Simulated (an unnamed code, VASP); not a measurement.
## SiC5 in VASP and in the unnamed code

```
Si C
1.0
     3.21663    0.56605   -0.04956
     0.61090    5.39662   -0.50291
     0.17299    0.24300    9.65297
Si C
2 10
Direct
  0.40357 0.62303 0.73062
  0.61792 0.16618 0.27995
  0.46266 0.49844 0.54991
  0.51712 0.38614 0.98289
  0.68331 0.07009 0.79278
  0.29229 0.80437 0.16610
  0.54432 0.32726 0.11671
  0.51056 0.39284 0.43256
  0.80823 0.82083 0.76291
  0.19939 0.99384 0.26258
  0.55313 0.32149 0.83647
  0.40752 0.59549 0.08652
```

Change from the starting cell: the structure that the rattled cell fell into.

Alike in both runs: functional PBE; k mesh 4 × 4 × 2; occupations gaussian, width 0.1 eV; no spin polarisation.

The unnamed code relaxed the structure, and its values are those at the end. VASP's run is a single point on that final structure, the one shown.

|  | VASP | unnamed code |
| --- | --- | --- |
| version | VASP 6.6.1 | unnamed code |
| potentials or method | VASP PAW PBE potentials, release 64 (Si, C_h) | scalar-relativistic, plane waves, PAW |
| plane-wave cutoff (eV) | 1300 | 420 |
| valence electrons in the cell | 48 | 48 |

VASP gave:

| Item | Value |
| --- | --- |
| gap on the k mesh at the Fermi level (eV) | none |
| pressure (GPa) | -0.2 |
| rms of the force components (eV/Å) | 0.017 |

What did the unnamed code give for the same quantities?

gap on the k mesh at the Fermi level (eV): none; pressure (GPa): 0.0; rms of the force components (eV/Å): 0.012.

A gap of «none» marks a metal or a gap that the smearing closes.

The k mesh is coarse, so the values compare programs but aren't converged.

How long it took:

|  | VASP | unnamed code |
| --- | --- | --- |
| wall time | not given | 6.5 min |
| run on | 1 core | 1 thread |
| processor | Intel Xeon Platinum 8259CL (Skylake/Cascade Lake) | Intel Xeon at 2.7 GHz |
| launch command | `mpirun -np 1 vasp_std > vasp.out` | `dft run input.yaml --threads 1 --pin off --max-ram 2560MiB --backend cpu --events-out ev --progress --plain --runs-dir out` |

Each run was timed once on a shared host, so it is rough. The unnamed code's time covers its whole relaxation, of 33 steps. The unnamed code was a development build.
